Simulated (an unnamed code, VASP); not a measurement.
MgCd3Te4: VASP beside the unnamed code

The input INCAR:

```
SYSTEM = MgCd3Te4
ALGO     = Normal         ! electronic algorithm
EDIFF    = 1E-7           ! SCF threshold, eV
ENCUT    = 520            ! plane-wave cutoff, eV
GGA      = PE             ! functional
ISIF     = 2              ! what is computed and relaxed
ISMEAR   = 0              ! smearing method
LASPH    = .True.         ! aspherical terms in the spheres
LCHARG   = .False.        ! write CHGCAR
LREAL    = .False.        ! projectors in reciprocal space
LWAVE    = .False.        ! write WAVECAR
NBANDS   = 41             ! bands
NELM     = 100            ! most SCF steps
PREC     = Accurate       ! precision mode
SIGMA    = 0.02           ! smearing width, eV
```

KPOINTS

```
k-points
0
Gamma
  6 6 2
  0 0 0
```

The input POSCAR:

```
MgCd3Te4
1.0
    4.6605771203      0.0000000289      0.0000000000
   -2.3302885851      4.0361781680      0.0000000000
    0.0000000000      0.0000000000     15.2376581000
Mg Cd Te
1 3 4
Direct
    0.3333333333      0.6666666667      0.4972790000
    0.3333333333      0.6666666667      0.9989420000
    0.6666666667      0.3333333333      0.2513670000
    0.6666666667      0.3333333333      0.7471570000
    0.3333333333      0.6666666667      0.1873180000
    0.3333333333      0.6666666667      0.6829070000
    0.6666666667      0.3333333333      0.4396660000
    0.6666666667      0.3333333333      0.9353650000
```

Input for the unnamed code:

```yaml
crystal:
  lattice:
    - [4.6605771203, 2.89e-08, 0.0]
    - [-2.3302885851, 4.036178168, 0.0]
    - [0.0, 0.0, 15.2376581]
  atoms:
    - { symbol: Mg, position: [0.3333333333, 0.6666666667, 0.497279] }
    - { symbol: Cd, position: [0.3333333333, 0.6666666667, 0.998942] }
    - { symbol: Cd, position: [0.6666666667, 0.3333333333, 0.251367] }
    - { symbol: Cd, position: [0.6666666667, 0.3333333333, 0.747157] }
    - { symbol: Te, position: [0.3333333333, 0.6666666667, 0.187318] }
    - { symbol: Te, position: [0.3333333333, 0.6666666667, 0.682907] }
    - { symbol: Te, position: [0.6666666667, 0.3333333333, 0.439666] }
    - { symbol: Te, position: [0.6666666667, 0.3333333333, 0.935365] }
basis:
  ecutwfc: 420
kpoints:
  mp_grid: { grid: [6, 6, 2] }
hamiltonian:
  xc: pbe
scf:
  occupations: { method: gaussian, width: 0.02 }
  n_extra_bands: 32
output:
  forces: false
  stress: false
  eigenvalues: true
  optics: { e_range: [0, 14], sigma: 0.1, nscf_kmesh: { grid: [9, 9, 3] } }
checkpoint:
  read: start.run
  write: ck
  compress: false
  write_wavefunctions: false
  write_every: 100000
```

Alike in both runs: task single point; functional PBE; k mesh 6 × 6 × 2; occupations gaussian, width 0.02 eV; no spin polarisation.

|  | VASP | unnamed code |
| --- | --- | --- |
| version | VASP 6.6.1 | unnamed code |
| potentials or method | VASP PAW PBE potentials, release 64 (Mg, Cd, Te) | scalar-relativistic, plane waves, PAW |
| plane-wave cutoff (eV) | 520 | 420 |
| valence electrons in the cell | 62 | 134 |

|  | VASP | unnamed code | unnamed code less VASP |
| --- | --- | --- | --- |
| gap on the k mesh at the Fermi level (eV) | 0.90 | 0.90 | +0.004 |
| least direct gap on the mesh (eV) | 0.90 | 0.90 | +0.004 |

VASP's potentials hold 62 valence electrons a cell and the unnamed code's 134, so a difference there can come from the potentials and not from the codes.

Spin-orbit coupling is off throughout.

Run times:

- unnamed code: 6.2 min of wall time on 4 threads of an Intel Xeon Platinum 8488C (Sapphire Rapids), started by `dft run input.yaml --threads 4 --pin off --max-ram 8192MiB --backend cpu --events-out ev --progress --plain --runs-dir out`.

Each time is that of a single run on a shared host, so it is rough. A run may also have computed things that aren't shown. The unnamed code was a development build.
